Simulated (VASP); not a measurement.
Wanted: the native input for a VASP 6.6.1 run.

```yaml
Task: single point
Functional: PBE
Potentials_or_basis: VASP PAW PBE potentials, release 64 (Fe, Pt)
Cutoff: 600 eV
k_mesh: 12 × 12 × 10
Occupations: gaussian, width 0.05 eV
Spin: non-collinear spin, typed start, spin-orbit coupling
Starting_moments: "[[0.0, 0.0, 3.09], [0.0, 0.0, 0.0]] μB"
Dipole_correction: no
Further_INCAR_settings: ALGO = Normal; EDIFF = 1e-06; NBANDS = 30
```

The structure of FePt lies in POSCAR:

```
FePt
1.0
    2.7249225391      0.0000000000      0.0000000000
    0.0000000000      2.7249225391      0.0000000000
    0.0000000000      0.0000000000      3.7613827787
Fe Pt
1 1
Direct
    0.5000000000      0.5000000000      0.5000000000
    0.0000000000      0.0000000000      0.0000000000
```

The input as run:

INCAR

```
SYSTEM = FePt
PREC = Accurate
ENCUT = 600
EDIFF = 1E-6
ISMEAR = 0
SIGMA = 0.05
LREAL = .FALSE.
LASPH = .TRUE.
NELM = 200
ALGO = Normal
ISIF = 2
LWAVE = .FALSE.
LCHARG = .TRUE.
MAGMOM = 0 0 3.09 0 0 0
LORBIT = 11
LSORBIT = .TRUE.
GGA_COMPAT = .FALSE.
LORBMOM = .TRUE.
LMAXMIX = 4
GGA = PE
LVHAR = .TRUE.
NBANDS = 30
```

KPOINTS

```
regular mesh
0
G
  12 12 10
  0 0 0
```

Potentials or basis: VASP PAW PBE potentials, release 64 (Fe, Pt).

Command:

```console
$ cat potpaw_PBE.64/Fe/POTCAR potpaw_PBE.64/Pt/POTCAR > POTCAR
$ mpirun -np 1 vasp_ncl > vasp.out
```

It gave:

| Item | Value |
| --- | --- |
| Pressure | 0.1 GPa |
| Net moment | 3.26 μB per cell |
| Valence electrons inside the program's atomic spheres | Fe 6.96; Pt 9.41 |

Wall time 31 min on 1 thread of Intel Xeon 8259CL (shared host), peak memory 0.49 GiB.
